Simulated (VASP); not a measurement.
## TiS2: single point with PBE+D3(BJ)

System: TiS2, a slab with vacuum.

```xyz
3
Lattice="3.3066 0.0000 0.0000 -1.6533 2.8636 0.0000 0.0000 0.0000 20.0240" Properties=species:S:1:pos:R:3 pbc="T T T"
Ti    0.0000    0.0000   10.0120
S     0.0000    1.9091   11.5240
S     0.0000    1.9091    8.5000
```

```
Program             : VASP 6.6.1
Task                : single point
Functional          : PBE
Dispersion          : D3(BJ)
Potentials or basis : VASP PAW PBE potentials, release 64 (Ti_sv, S)
Cutoff              : 400 eV
k mesh              : 9 × 9 × 1
Occupations         : gaussian, width 0.05 eV
Spin                : no spin polarisation
```

```json
{"Largest force": "0.013 eV/Å", "Band gap on the k mesh": "0.76 eV (least direct gap 1.10 eV)", "Dispersion energy per atom": "-0.283 eV"}
```

Forces on the atoms (eV/Å):
```
Ti   0.000  0.000  0.000
S    0.000  0.000 -0.013
S    0.000  0.000  0.013
```

Levels at points of the mesh, in eV from the valence-band top:
```csv
k point,band 10,band 11,band 12,band 13,band 14,band 15
"(0.00, 0.00, 0.00)",-0.50,-0.15,-0.15,1.81,3.35,3.35
```

It took 62 s on 1 thread of Intel Xeon 8259CL, on a shared host, peak memory 0.27 GiB.
